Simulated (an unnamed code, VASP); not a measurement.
# Two plane-wave programs on Y2Si3O

```
CELL_PARAMETERS angstrom
3.40455 0.00000 0.00000
0.00000 3.40455 0.00000
0.00000 0.00000 9.34075
ATOMIC_POSITIONS crystal
Y 0.00000 0.50000 0.75768
Y 0.50000 0.00000 0.24232
Si 0.50000 0.50000 0.00000
Si 0.00000 0.50000 0.44990
Si 0.50000 0.00000 0.55010
O 0.00000 0.00000 0.00000
```

Change from the starting cell: species swapped into the Hf2CuSb3 type (P-4m2, No. 115).

Alike in both runs: functional PBE; k mesh 12 × 12 × 4; occupations gaussian, width 0.1 eV; no spin polarisation.

The unnamed code relaxed the structure, and its values are those at the end. VASP's run is a single point on that final structure, the one shown.

```csv
,VASP,unnamed code
version,VASP 6.6.1,unnamed code
potentials or method,"VASP PAW PBE potentials, release 64 (Y_sv, Si, O)","scalar-relativistic, plane waves, PAW"
plane-wave cutoff (eV),520,420
valence electrons in the cell,40,40
```

The unnamed code gave:

| Item | Value |
| --- | --- |
| gap on the k mesh at the Fermi level (eV) | none |
| pressure (GPa) | 0.0 |

**Question.** Estimate VASP's values.

**Answer.** gap on the k mesh at the Fermi level (eV): none; pressure (GPa): -0.1.

A gap of «none» marks a metal or a gap that the smearing closes.

Time and hardware:

- unnamed code: 84 s of wall time on 1 thread of an Intel Xeon Platinum 8488C (Sapphire Rapids), started by `dft run input.yaml --threads 1 --pin off --max-ram 2560MiB --backend cpu --events-out ev --progress --plain --runs-dir out`.

Each time is that of a single run on a host shared with other jobs, which can slow it. The unnamed code's time covers its whole relaxation, of 6 steps. The unnamed code was a development build.
